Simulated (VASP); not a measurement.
Here is a VASP 6.6.1 calculation.

File INCAR:

```
SYSTEM = Zr
PREC     = Accurate       ! precision mode
ENCUT    = 500            ! plane-wave cutoff, eV
EDIFF    = 1E-6           ! SCF threshold, eV
ISMEAR   = 1              ! smearing method
SIGMA    = 0.1            ! smearing width, eV
LREAL    = .FALSE.        ! projectors in reciprocal space
LASPH    = .TRUE.         ! aspherical terms in the spheres
NELM     = 120            ! most SCF steps
ALGO     = Normal         ! electronic algorithm
ISIF     = 2              ! what is computed and relaxed
LWAVE    = .FALSE.        ! write WAVECAR
LCHARG   = .FALSE.        ! write CHGCAR
NBANDS   = 19             ! bands
GGA_COMPAT= .FALSE.
```

KPOINTS

```
Automatic mesh
0
G
  6 6 4
  0 0 0
```

POSCAR

```
Zr
1.0
    3.1585501721      0.0000000000      0.0000000000
   -1.5792750861      2.7353846882      0.0000000000
    0.0000000000      0.0000000000      5.0300339286
Zr
2
Direct
    0.3333333333      0.6666666667      0.2500000000
    0.6666666667      0.3333333333      0.7500000000
```

Potentials or basis: VASP PAW LDA potentials, release 64 (Zr_sv).

Launch:

```bash
$ cat potpaw_LDA.64/Zr_sv/POTCAR > POTCAR
$ mpirun -np 1 vasp_std > vasp.out
```

(1) Estimate the pressure.

(2) Estimate the band gap on the k mesh.

## Answers

(1) 0.2 GPa.

(2) zero (bands 12 and 13 overlap by 0.77 eV).

Caveat: the k points lie up to 0.38 Å⁻¹ apart, too coarse for converged energies and pressures of a metal.

Run time: the LDA single point behind this (2 atoms in its input) needed 10 s of wall time on one MPI rank of Intel Xeon (Emerald Rapids). The host was shared with other jobs, which can slow a run.
